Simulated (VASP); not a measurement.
# Al4VN2 (P-3m1) in VASP: notebook

Runs on Al4VN2. Level: PBE. Tasks: single point.

Program: VASP 6.6.1. These are calculated values, not measurements. Logs are shortened: lines on timing, memory, paths and dates and some standing lists are left out, and cuts for length are marked.

## (1) The cell of the first run

The structure is trigonal, space group P-3m1 (No. 164). The conventional cell has a = 2.875 Å, b = 2.875 Å, c = 11.805 Å, α = 90.00°, β = 90.00°, γ = 120.00°. Within 2.6 Å of Al (site symmetry 3m) lie 3 N at 1.98 Å. Al (site symmetry 3m) has 12 Al at 2.82 to 2.87 Å and 1 N at 3.42 Å within 3.7 Å. Within 3.0 Å of V (site symmetry -3m) lie 6 N at 2.13 Å and 6 V at 2.87 Å and 6 Al at 2.93 Å. N (site symmetry 3m) has 3 Al at 1.98 Å and 3 V at 2.13 Å within 2.6 Å.

## (2) Single point, PBE

File INCAR:

```
  PREC = Accurate
  ENCUT = 520
  EDIFF = 1E-6
  ISMEAR = 0
  SIGMA = 0.2
  LREAL = False
  LASPH = True
  NELM = 60
  ALGO = Normal
  ISIF = 2
  LWAVE = False
  LCHARG = False
  GGA = PE
  NBANDS = 26
```

File KPOINTS:

```
regular mesh
0
Gamma
  12 12 2
```

File POSCAR:

```
Al4VN2
1.0
    2.8749883913      0.0000000000      0.0000000000
   -1.4374941957      2.4898129824      0.0000000000
    0.0000000000      0.0000000000     11.8046416489
Al V N
4 1 2
Direct
    0.6666666667      0.3333333333      0.2045145552
    0.3333333333      0.6666666667      0.7954854448
    0.3333333333      0.6666666667      0.4032643636
    0.6666666667      0.3333333333      0.5967356364
    0.0000000000      0.0000000000      0.0000000000
    0.6666666667      0.3333333333      0.8867070163
    0.3333333333      0.6666666667      0.1132929837
```

Potentials or basis: VASP PAW PBE potentials, release 64 (Al, V_sv, N).

On the command line:

```sh
> cat potpaw_PBE.64/Al/POTCAR potpaw_PBE.64/V_sv/POTCAR potpaw_PBE.64/N/POTCAR > POTCAR
> mpirun -np 1 vasp_std > vasp.out
```

OUTCAR:

```text
PREC = Accurate
   ENCUT = 520
   EDIFF = 1E-6
   ISMEAR = 0
   LREAL = False
   LASPH = True
   NELM = 60
   ISIF = 2
   GGA = PE

 ion  position               nearest neighbor table
   1  0.667  0.333  0.205-   7 1.98   7 1.98   7 1.98   3 2.87   3 2.87   3 2.87   5 2.93   5 2.93
                             5 2.93
   2  0.333  0.667  0.795-   6 1.98   6 1.98   6 1.98   4 2.87   4 2.87   4 2.87   5 2.93   5 2.93
                             5 2.93
   3  0.333  0.667  0.403-   4 2.82   4 2.82   4 2.82   1 2.87   1 2.87   1 2.87
   4  0.667  0.333  0.597-   3 2.82   3 2.82   3 2.82   2 2.87   2 2.87   2 2.87
   5  0.000  0.000  0.000-   6 2.13   7 2.13   7 2.13   6 2.13   6 2.13   7 2.13   1 2.93   2 2.93
                             2 2.93   1 2.93   2 2.93   1 2.93
   6  0.667  0.333  0.887-   2 1.98   2 1.98   2 1.98   5 2.13   5 2.13   5 2.13
   7  0.333  0.667  0.113-   1 1.98   1 1.98   1 1.98   5 2.13   5 2.13   5 2.13

  LATTYP: Found a hexagonal cell.
 ALAT       =     2.8749883913
 C/A-ratio  =     4.1059788918

  Lattice vectors:

 A1 = (   2.8749883913,   0.0000000000,   0.0000000000)
 A2 = (  -1.4374941957,   2.4898129824,   0.0000000000)
 A3 = (   0.0000000000,   0.0000000000,  11.8046416489)

Analysis of symmetry for initial positions (statically):
=====================================================================
 Subroutine PRICEL returns:
 Original cell was already a primitive cell.

 Routine SETGRP: Setting up the symmetry group for a
 hexagonal supercell.

 Subroutine GETGRP returns: Found 12 space group operations
 (whereof 12 operations were pure point group operations)
 out of a pool of 24 trial point group operations.

The static configuration has the point symmetry D_3d.

Analysis of symmetry for dynamics (positions and initial velocities):
=====================================================================
 Subroutine PRICEL returns:
 Original cell was already a primitive cell.

 Routine SETGRP: Setting up the symmetry group for a
 hexagonal supercell.

 Subroutine GETGRP returns: Found 12 space group operations
 (whereof 12 operations were pure point group operations)
 out of a pool of 24 trial point group operations.

The dynamic configuration has the point symmetry D_3d.

 Subroutine INISYM returns: Found 12 space group operations
 (whereof 12 operations are pure point group operations),
 and found     1 'primitive' translations

----------------------------------------------------------------------------------------

                                     Primitive cell

  volume of cell :      84.4998

  direct lattice vectors                    reciprocal lattice vectors
     2.874988391  0.000000000  0.000000000     0.347827491  0.200818296  0.000000000
    -1.437494196  2.489812982  0.000000000     0.000000000  0.401636592  0.000000000
     0.000000000  0.000000000 11.804641649     0.000000000  0.000000000  0.084712440

  length of vectors
     2.874988391  2.874988391 11.804641649     0.401636592  0.401636592  0.084712440

  position of ions in fractional coordinates (direct lattice)
     0.666666667  0.333333333  0.204514555
     0.333333333  0.666666667  0.795485445
     0.333333333  0.666666667  0.403264364
     0.666666667  0.333333333  0.596735636
     0.000000000  0.000000000  0.000000000
     0.666666667  0.333333333  0.886707016
     0.333333333  0.666666667  0.113292984

  ion indices of the primitive-cell ions
   primitive index   ion index
                 1           1
                 2           2
                 3           3
                 4           4
                 5           5
                 6           6
                 7           7

----------------------------------------------------------------------------------------

 KPOINTS: regular mesh

Automatic generation of k-mesh.
 Grid dimensions read from file:
 generate k-points for:   12   12    2

 Generating k-lattice:

  Cartesian coordinates                     Fractional coordinates (reciprocal lattice)
     0.028985624  0.016734858  0.000000000     0.083333333  0.000000000  0.000000000
     0.000000000  0.033469716  0.000000000     0.000000000  0.083333333  0.000000000
     0.000000000  0.000000000  0.042356220     0.000000000  0.000000000  0.500000000

  Length of vectors
     0.033469716  0.033469716  0.042356220

  Shift w.r.t. Gamma in fractional coordinates (k-lattice)
     0.000000000  0.000000000  0.000000000

 Subroutine IBZKPT returns following result:
 ===========================================

 Found     38 irreducible k-points:

 Following reciprocal coordinates:
            Coordinates               Weight
  0.000000  0.000000  0.000000      1.000000
  0.083333  0.000000  0.000000      6.000000
  0.166667  0.000000  0.000000      6.000000
  0.250000  0.000000  0.000000      6.000000
  0.333333  0.000000  0.000000      6.000000
  0.416667  0.000000  0.000000      6.000000
[... 16 lines left out ...]
  0.250000  0.000000  0.500000      6.000000
  0.333333  0.000000  0.500000      6.000000
 [... further k-points ...]
   k-points           NKPTS =     38   k-points in BZ     NKDIM =     38   number of bands    NBANDS=     26
   number of dos      NEDOS =    301   number of ions     NIONS =      7
   total plane-waves  NPLWV =  51840
   dimension x,y,z NGX =    24 NGY =   24 NGZ =   90
   dimension x,y,z NGXF=    48 NGYF=   48 NGZF=  180
   ions per type =               4   1   2
   NGX,Y,Z   is equivalent  to a cutoff of  13.88, 13.88, 12.67 a.u.
   NGXF,Y,Z  is equivalent  to a cutoff of  27.76, 27.76, 25.35 a.u.
 SYSTEM =  unknown system
   PREC   = accura    normal or accurate (medium, high low for compatibility)
   ISTART =      0    job   : 0-new  1-cont  2-samecut
   ICHARG =      2    charge: 1-file 2-atom 10-const
   ISPIN  =      1    spin polarized calculation?
   LNONCOLLINEAR =      F non collinear calculations
   LSORBIT =      F    spin-orbit coupling
   LASPH  =      T    aspherical Exc in radial PAW
   ENCUT  =  520.0 eV  38.22 Ry    6.18 a.u.   5.35  5.35 21.95*2*pi/ulx,y,z
   NELM   =     60;   NELMIN=  2; NELMDL= -5     # of ELM steps
   EDIFF  = 0.1E-05   stopping-criterion for ELM
   LREAL  =      F    real-space projection
   EDIFFG = 0.1E-04   stopping-criterion for IOM
   NSW    =      0    number of steps for IOM
   IBRION =     -1    ionic relax: 0-MD 1-quasi-New 2-CG
   NFREE  =      0    steps in history (QN), initial steepest desc. (CG)
   ISIF   =      2    stress and relaxation
   ISYM   =      2    0-nonsym 1-usesym 2-fastsym
   POTIM  = 0.5000    time-step for ionic-motion
   TEBEG  =    0.0;   TEEND  =   0.0 temperature during run
   PSTRESS=    0.0 pullay stress
   NELECT =      35.0000    total number of electrons
   NUPDOWN=      -1.0000    fix difference up-down
   EMIN   =  10.00;   EMAX   =-10.00  energy-range for DOS
   EFERMI =   0.00;   METHOD = LEGACY
   ISMEAR =     0;   SIGMA  =   0.20  broadening in eV -4-tet -1-fermi 0-gaus
   EFERMI_NEDOS =   21; number of points for ismear=-14 and -15
   IALGO  =     38    algorithm
   IMIX   =      4    mixing-type and parameters
     AMIX     =   0.40;   BMIX     =  1.00
     AMIX_MAG =   1.60;   BMIX_MAG =  1.00
  volume/ion in A,a.u.               =      12.07        81.46
  Fermi-wavevector in a.u.,A,eV,Ry     =   1.220335  2.306098 20.262025  1.489217
  Thomas-Fermi vector in A             =   2.355556
   LORBIT       =      0    0 simple, 1 ext, 2 COOP (PROOUT), +10 PAW based schemes
   GGA     = PE    functional components
   LHFCALC =     F    Hartree Fock is set to
   AEXX    =    0.0000 exact exchange contribution
   IVDW    =     0    specifies the selected vdW correction
   LEPSILON=     F    determine dielectric tensor
   LRPA    =     F    only Hartree local field effects (RPA)
 non-spin polarized calculation
 Gauss-broadening in eV      SIGMA  =   0.20
  energy-cutoff  :      520.00
  volume of cell :       84.50
 maximum number of plane-waves:      2323
 NGX is ok and might be reduce to    24
   NGX = 11   NGY = 11   NGZ = 43

 number of electron      35.0000010 magnetization

 Free energy of the ion-electron system (eV)
  ---------------------------------------------------
  ext. energy  EPLUGINS =         0.00000000
  ---------------------------------------------------
  free energy    TOTEN  =       -43.89764290 eV

  energy without entropy =      -43.83596450  energy(sigma->0) =      -43.86680370

 E-fermi :   9.4751     XC(G=0): -11.2798

 val. band max:        9.4730287408   @ k =   0.3333   0.3333   0.5000
 cond. band min:       9.4974441428   @ k =   0.2500   0.1667   0.5000
 fundamental gap:      0.0244154020
 Fermi energy:         9.4751465264

 k-point     1 :       0.0000    0.0000    0.0000
  band No.  band energies     occupation
      1     -55.5698      2.00000
      2     -29.5004      2.00000
      3     -29.2271      2.00000
      4     -29.2271      2.00000
      5      -8.5350      2.00000
      6      -7.7860      2.00000
[... 18 lines left out ...]
     25      17.5486      0.00000
     26      19.9327      0.00000

 k-point     2 :       0.0833    0.0000    0.0000
  band No.  band energies     occupation
      1     -55.5662      2.00000
      2     -29.4950      2.00000
      3     -29.2537      2.00000
      4     -29.2330      2.00000
      5      -8.4198      2.00000
      6      -7.7083      2.00000
[... 18 lines left out ...]
     25      17.4598      0.00000
     26      17.6381      0.00000

 k-point     3 :       0.1667    0.0000    0.0000
  band No.  band energies     occupation
      1     -55.5562      2.00000
      2     -29.4803      2.00000
      3     -29.3256      2.00000
      4     -29.2491      2.00000
      5      -8.0879      2.00000
      6      -7.4856      2.00000
[... 572 lines left out ...]
 k-point    23 :       0.2500    0.0000    0.5000
  band No.  band energies     occupation
      1     -55.5426      2.00000
      2     -29.4605      2.00000
      3     -29.4225      2.00000
      4     -29.2710      2.00000
      5      -7.5852      2.00000
      6      -7.1491      2.00000
[... 18 lines left out ...]
     25      15.2930      0.00000
     26      16.2147      0.00000

 k-point    24 :       0.3333    0.0000    0.5000
  band No.  band energies     occupation
      1     -55.5289      2.00000
      2     -29.5192      2.00000
      3     -29.4395      2.00000
      4     -29.2928      2.00000
      5      -7.0168      2.00000
      6      -6.7457      2.00000
[... 18 lines left out ...]
     25      14.5641      0.00000
     26      15.4705      0.00000

 [... further k-points ...]

------------------------ aborting loop because EDIFF is reached ----------------------------------------

  FORCE on cell =-STRESS in cart. coord.  units (eV):
  Direction    XX          YY          ZZ          XY          YZ          ZX
  --------------------------------------------------------------------------------------
  -------------------------------------------------------------------------------------
  Total       -0.0222733     -0.0222733      0.2355003      0.0000000      0.0000000      0.0000000
  in kB       -0.4223178     -0.4223178      4.4652564      0.0000000      0.0000000      0.0000000
  external PRESSURE =       1.2068736 kB  Pullay stress =       0.0000000 kB

 VOLUME and BASIS-vectors are now :
 -----------------------------------------------------------------------------
  energy-cutoff  :      520.00
  volume of cell :       84.50
      direct lattice vectors                 reciprocal lattice vectors
     2.874988391  0.000000000  0.000000000     0.347827491  0.200818296  0.000000000
    -1.437494196  2.489812982  0.000000000     0.000000000  0.401636592  0.000000000
     0.000000000  0.000000000 11.804641649     0.000000000  0.000000000  0.084712440

 POSITION                                       TOTAL-FORCE (eV/Angst)
 -----------------------------------------------------------------------------------
      1.43749      0.82994      2.41422         0.000000     -0.000000      0.015954
     -0.00000      1.65988      9.39042        -0.000000      0.000000     -0.015954
     -0.00000      1.65988      4.76039        -0.000000     -0.000000     -0.016842
      1.43749      0.82994      7.04425        -0.000000      0.000000      0.016842
      0.00000      0.00000      0.00000        -0.000000      0.000000      0.000000
      1.43749      0.82994     10.46726         0.000000     -0.000000     -0.056092
     -0.00000      1.65988      1.33738         0.000000      0.000000      0.056092
 -----------------------------------------------------------------------------------
    total drift:                               -0.000000     -0.000000     -0.000000

  FREE ENERGIE OF THE ION-ELECTRON SYSTEM (eV)
  ---------------------------------------------------
  free  energy   TOTEN  =       -43.8976429020 eV

  energy  without entropy=      -43.8359645002  energy(sigma->0) =      -43.86680370
```

It took 2.5 min on 1 thread of Intel Xeon 8259CL, shared host; peak memory 0.26 GiB.

What came out:

- Free energy: -43.8976 eV
- Pressure: 0.1 GPa
- Largest force: 0.056 eV/Å
- Band gap on the k mesh: zero (an odd number of electrons rules out a gap without spin polarisation)

Forces on the atoms (eV/Å):
```
Al   0.000  0.000  0.016
Al   0.000  0.000 -0.016
Al   0.000  0.000 -0.017
Al   0.000  0.000  0.017
V    0.000  0.000  0.000
N    0.000  0.000 -0.056
N    0.000  0.000  0.056
```

Stress tensor (GPa, compression positive):
```
-0.04  0.00  0.00
 0.00 -0.04  0.00
 0.00  0.00  0.45
```

Levels at points of the mesh, in eV from the Fermi level:
| k point | band 15 | band 16 | band 17 | band 18 | band 19 | band 20 | band 21 | band 22 |
| --- | --- | --- | --- | --- | --- | --- | --- | --- |
| (0.00, 0.00, 0.00) | -2.50 | -0.55 | -0.31 | -0.17 | -0.17 | 1.93 | 1.93 | 2.62 |
| (0.50, 0.00, 0.00) | -2.99 | -2.73 | -1.71 | -0.53 | -0.17 | 1.36 | 1.53 | 1.98 |
| (0.00, 0.00, 0.50) | -2.50 | -2.00 | -0.17 | -0.17 | 0.28 | 1.93 | 1.93 | 3.32 |
| (0.50, 0.00, 0.50) | -2.80 | -2.38 | -2.11 | -0.57 | -0.23 | 1.35 | 1.36 | 2.24 |

Caveat: the run has no spin polarisation. With open d or f shells a metallic result of PBE can be an artefact of self-interaction; +U or a hybrid may open a gap.

## (3) Single point, PBE

This run uses another cell than the first one, of 13.45 Å³/atom.

File INCAR:

```
SYSTEM = Al4VN2
  ALGO = Normal
  EDIFF = 1E-6
  ENCUT = 520
  GGA = PE
  ISIF = 2
  ISMEAR = 0
  LASPH = .TRUE.
  LCHARG = .FALSE.
  LREAL = .FALSE.
  LWAVE = .FALSE.
  NBANDS = 26
  NELM = 60
  PREC = Accurate
  SIGMA = 0.2
```

File KPOINTS:

```
k-points
0
G
  12 12 2
  0 0 0
```

File POSCAR:

```
Al4VN2
1.0
    2.9999686467      0.0000000000      0.0000000000
   -1.4999843234      2.5980490586      0.0000000000
    0.0000000000      0.0000000000     12.0776536386
Al V N
4 1 2
Direct
    0.6666666667      0.3333333333      0.3842218887
    0.3333333333      0.6666666667      0.1669054312
    0.3333333333      0.6666666667      0.6157781113
    0.6666666667      0.3333333333      0.8330945688
    1.0000000000      0.0000000000      0.0000000000
    0.3333333333      0.6666666667      0.3231275700
    0.6666666667      0.3333333333      0.6768724300
```

Potentials or basis: VASP PAW PBE potentials, release 64 (Al, V_sv, N).

On the command line:

```sh
> cat potpaw_PBE.64/Al/POTCAR potpaw_PBE.64/V_sv/POTCAR potpaw_PBE.64/N/POTCAR > POTCAR
> mpirun -np 1 vasp_std > vasp.out
```

Run time: 2.8 min. Hardware: 1 thread of Intel Xeon 8259CL, shared host; peak memory 0.27 GiB.

Results (log left out):

```yaml
Free_energy: -44.4383 eV
Pressure: -0.1 GPa
Largest_force: 0.040 eV/Å
Band_gap_on_the_k_mesh: zero (an odd number of electrons rules out a gap without spin polarisation)
```

Forces on the atoms (eV/Å):
```
Al   0.000  0.000 -0.036
Al   0.000  0.000  0.003
Al   0.000  0.000  0.036
Al   0.000  0.000 -0.003
V    0.000  0.000  0.000
N    0.000  0.000  0.040
N    0.000  0.000 -0.040
```

Stress tensor (GPa, compression positive):
```
 0.00  0.00  0.00
 0.00  0.00  0.00
 0.00  0.00 -0.16
```

Levels at points of the mesh, in eV from the Fermi level:
```csv
k point,band 15,band 16,band 17,band 18,band 19,band 20
"(0.00, 0.00, 0.00)",-2.01,-1.20,0.25,0.25,1.14,1.14
"(0.50, 0.00, 0.00)",-2.33,-1.68,-1.12,-0.10,0.54,0.76
"(0.00, 0.00, 0.50)",-2.01,-1.77,0.25,0.25,1.14,1.14
"(0.50, 0.00, 0.50)",-2.51,-1.40,-1.19,0.26,0.48,0.54
```

Caveat: the run has no spin polarisation. With open d or f shells a metallic result of PBE can be an artefact of self-interaction; +U or a hybrid may open a gap.

## (4) Single point, PBE

File INCAR:

```
SYSTEM = Al4VN2
PREC = Accurate
ENCUT = 520
EDIFF = 1E-6
ISMEAR = 0
SIGMA = 0.1
LREAL = .FALSE.
LASPH = .TRUE.
NELM = 80
ALGO = Normal
ISIF = 2
LWAVE = .FALSE.
LCHARG = .FALSE.
GGA = PE
NBANDS = 26
```

File KPOINTS:

```
regular mesh
0
G
  12 12 4
  0 0 0
```

File POSCAR:

```
Al4VN2
1.0
    2.8749883913      0.0000000000      0.0000000000
   -1.4374941957      2.4898129824      0.0000000000
    0.0000000000      0.0000000000     11.8046416489
Al V N
4 1 2
Direct
    0.6666666667      0.3333333333      0.2045145552
    0.3333333333      0.6666666667      0.7954854448
    0.3333333333      0.6666666667      0.4032643636
    0.6666666667      0.3333333333      0.5967356364
    0.0000000000      0.0000000000      0.0000000000
    0.6666666667      0.3333333333      0.8867070163
    0.3333333333      0.6666666667      0.1132929837
```

On the command line:

```sh
> cat potpaw_PBE.64/Al/POTCAR potpaw_PBE.64/V_sv/POTCAR potpaw_PBE.64/N/POTCAR > POTCAR
> mpirun -np 1 vasp_std > vasp.out
```

It took 4.6 min on 1 thread of Intel Xeon 8259CL, shared host; peak memory 0.31 GiB.

The run converged. Its results:

- Free energy: -43.8739 eV
- Pressure: 0.0 GPa
- Largest force: 0.041 eV/Å
- Band gap on the k mesh: zero (an odd number of electrons rules out a gap without spin polarisation)

Forces in eV/Å, atoms in the order of the input:
```
Al   0.000  0.000 -0.014
Al   0.000  0.000  0.014
Al   0.000  0.000 -0.001
Al   0.000  0.000  0.001
V    0.000  0.000  0.000
N    0.000  0.000 -0.041
N    0.000  0.000  0.041
```

Stress tensor (GPa, compression positive):
```
 0.06  0.00  0.00
 0.00  0.06  0.00
 0.00  0.00 -0.02
```

Levels at points of the mesh, in eV from the Fermi level:
```csv
k point,band 14,band 15,band 16,band 17,band 18,band 19,band 20,band 21,band 22,band 23
"(0.00, 0.00, 0.00)",-2.53,-2.53,-0.57,-0.35,-0.18,-0.18,1.92,1.92,2.58,5.12
"(0.50, 0.00, 0.00)",-3.85,-3.03,-2.78,-1.74,-0.56,-0.21,1.36,1.52,1.94,2.23
"(0.00, 0.00, 0.50)",-2.53,-2.53,-2.03,-0.18,-0.18,0.25,1.92,1.92,3.28,4.76
"(0.50, 0.00, 0.50)",-3.85,-2.84,-2.42,-2.13,-0.60,-0.27,1.33,1.36,2.23,2.24
```

Caveat: the run has no spin polarisation. With open d or f shells a metallic result of PBE can be an artefact of self-interaction; +U or a hybrid may open a gap.

## (5) Summary

```tsv
cell	k mesh	smearing	gap on the mesh (eV)	pressure (GPa)	largest force (eV/Å)
a = 2.875, b = 2.875, c = 11.805 Å, angles 90.0, 90.0, 120.0°, 7 atoms, atomic positions A	12 × 12 × 2	gaussian 0.2 eV	none	0.1	0.06
a = 3.000, b = 3.000, c = 12.078 Å, angles 90.0, 90.0, 120.0°, 7 atoms, atomic positions B	12 × 12 × 2	gaussian 0.2 eV	none	-0.1	0.04
a = 2.875, b = 2.875, c = 11.805 Å, angles 90.0, 90.0, 120.0°, 7 atoms, atomic positions A	12 × 12 × 4	gaussian 0.1 eV	none	0.0	0.04
```

Alike in all rows: task single point; level PBE; potentials or basis VASP PAW PBE potentials, release 64 (Al, V_sv, N); no spin polarisation; cutoff (eV) 520.

Caveats: the run has no spin polarisation.

Total energies depend on the potentials used, so only differences within one code and one set of settings carry meaning.

The gap in the log of VASP goes by the Fermi energy; the results here count the filled bands.